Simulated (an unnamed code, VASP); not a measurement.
## Two plane-wave programs on Rb

Contents of INCAR:

```
SYSTEM = Rb
PREC = Accurate
ENCUT = 520
EDIFF = 1E-7
ISMEAR = -1
SIGMA = 0.1
LREAL = .False.
LASPH = .True.
NELM = 60
ALGO = Normal
ISIF = 2
LWAVE = .False.
LCHARG = .False.
GGA = RE
NBANDS = 16
```

The input KPOINTS:

```
Automatic mesh
0
Gamma
  6 6 6
  0 0 0
```

POSCAR

```
Rb
1.0
    0.0000000000      5.3895804286      5.3895804286
    5.3895804286      0.0000000000      5.3895804286
    5.3895804286      5.3895804286      0.0000000000
Rb
2
Direct
    0.1250000000      0.1250000000      0.1250000000
    0.8750000000      0.8750000000      0.8750000000
```

Input for the unnamed code:

```yaml
crystal:
  lattice:
    - [0.0, 5.3895804286, 5.3895804286]
    - [5.3895804286, 0.0, 5.3895804286]
    - [5.3895804286, 5.3895804286, 0.0]
  atoms:
    - { symbol: Rb, position: [0.125, 0.125, 0.125] }
    - { symbol: Rb, position: [0.875, 0.875, 0.875] }
hamiltonian:
  xc: revpbe
  pseudopotentials:
    kind: paw
    paw:
      Rb: "pseudopotentials/Rb.paw"
basis:
  ecutwfc: 420
  fft_grid_basis: typed
kpoints:
  mp_grid: { grid: [6, 6, 6], shift: [0, 0, 0] }
magnetization:
  spin_polarized: false
scf:
  occupations: { method: fermi_dirac, width: 0.1 }
  lower_state_search: "off"
output:
  stress: true
```

Alike in both runs: task single point; functional revPBE; k mesh 6 × 6 × 6; occupations fermi-dirac, width 0.1 eV; no spin polarisation.

|  | VASP | unnamed code |
| --- | --- | --- |
| version | VASP 6.6.1 | unnamed code |
| potentials or method | VASP PAW PBE potentials, release 64 (Rb_sv) | plane waves (420 eV) with PAW, scalar-relativistic |
| plane-wave cutoff (eV) | 520 | 420 |
| valence electrons in the cell | 18 | 18 |

|  | VASP | unnamed code | unnamed code less VASP |
| --- | --- | --- | --- |
| pressure (GPa) | 0.0 | 0.0 | 0.00 |

VASP's potentials were made for PBE, not for revPBE.
